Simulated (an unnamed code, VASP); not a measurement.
**Sc6H: VASP beside the unnamed code**

```
Sc H
1.0
     4.42956   -2.54480    0.00241
     4.42956    2.54480    0.00241
    -0.00351    0.00000    6.47980
Sc H
6 1
Cartesian
  2.9410 0.0000 3.2507
  2.9393 0.0000 6.4722
  -0.0009 0.0000 1.6200
  -0.0026 0.0000 4.8599
  5.9163 0.0000 -0.0060
  5.9146 0.0000 3.2524
  4.4287 0.0000 1.6224
```

Alike in both runs: task relaxation of cell and atoms; functional PBE; k mesh 8 × 8 × 6; occupations gaussian, width 0.1 eV; no spin polarisation.

```csv
,VASP,unnamed code
version,VASP 6.6.1,unnamed code
potentials or method,"VASP PAW PBE potentials, release 64 (Sc_sv, H)","scalar-relativistic, plane waves, PAW"
plane-wave cutoff (eV),500,420
valence electrons in the cell,67,67
```

The unnamed code gave:

```
gap on the k mesh at the Fermi level, each at its own relaxed structure (eV)  : none
relaxed volume (Å³/atom)                                                      : 20.91
relaxed length of the cell vector where the two differ most in proportion (Å) : 6.470
```

Question: Which values does VASP return?

Answer: gap on the k mesh at the Fermi level, each at its own relaxed structure (eV): none; relaxed volume (Å³/atom): 20.94; relaxed length of the cell vector where the two differ most in proportion (Å): 6.477.

A gap of «none» marks a metal or a gap that the smearing closes. The unnamed code's warnings: structure snapped to symmetry.

How long it took:

- unnamed code: 74 s of wall time on 2 threads of an Arm Neoverse V1, started by `dft run input.yaml --threads 2 --pin off --max-ram 5120MiB --backend cpu --events-out ev --progress --plain --runs-dir out`.

Each time is that of a single run on a host shared with other jobs, which can slow it. The unnamed code's time covers its whole relaxation, of 4 steps. The unnamed code was a development build. These times show the scale of the cost.
